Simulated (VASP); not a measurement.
Input of a VASP 6.6.1 run:

Contents of INCAR:

```
SYSTEM = Ir
ALGO = Normal
EDIFF = 1E-6
ENCUT = 560
GGA_COMPAT = .FALSE.
ISIF = 2
ISMEAR = 0
ISPIN = 2
LASPH = .TRUE.
LCHARG = .FALSE.
LMAXMIX = 4
LORBIT = 11
LREAL = .FALSE.
LWAVE = .FALSE.
MAGMOM = 0.6 0.6
NBANDS = 28
NELM = 200
NUPDOWN = 1.2
PREC = Accurate
SIGMA = 0.15
```

Contents of KPOINTS:

```
k-points
0
G
  21 21 12
  0 0 0
```

File POSCAR:

```
Ir
1.0
    2.7052421934      0.0000000000      0.0000000000
   -1.3526210967      2.3428084629      0.0000000000
    0.0000000000      0.0000000000      4.3862377053
Ir
2
Direct
    0.6666666667      0.3333333333      0.7500000000
    0.3333333333      0.6666666667      0.2500000000
```

Potentials or basis: VASP PAW LDA potentials, release 64 (Ir_sv_GW).

The run is started by

```sh
$ cat potpaw_LDA.64/Ir_sv_GW/POTCAR > POTCAR
$ mpirun -np 1 vasp_std > vasp.out
```

**Question.** Predict the pressure.

**Answer.** 2.9 GPa.

Stress tensor (GPa, compression positive):
```
3.09 0.00 0.00
0.00 3.09 0.00
0.00 0.00 2.48
```

Caveat: the total moment is fixed, so each spin has its own Fermi level and the state may be an excited one.

Timing: the LDA single point behind this (2 atoms in its input) needed 4.2 min of wall time on one MPI rank of AMD EPYC 9R45 (Zen 5). The host was shared with other jobs, which can slow a run.
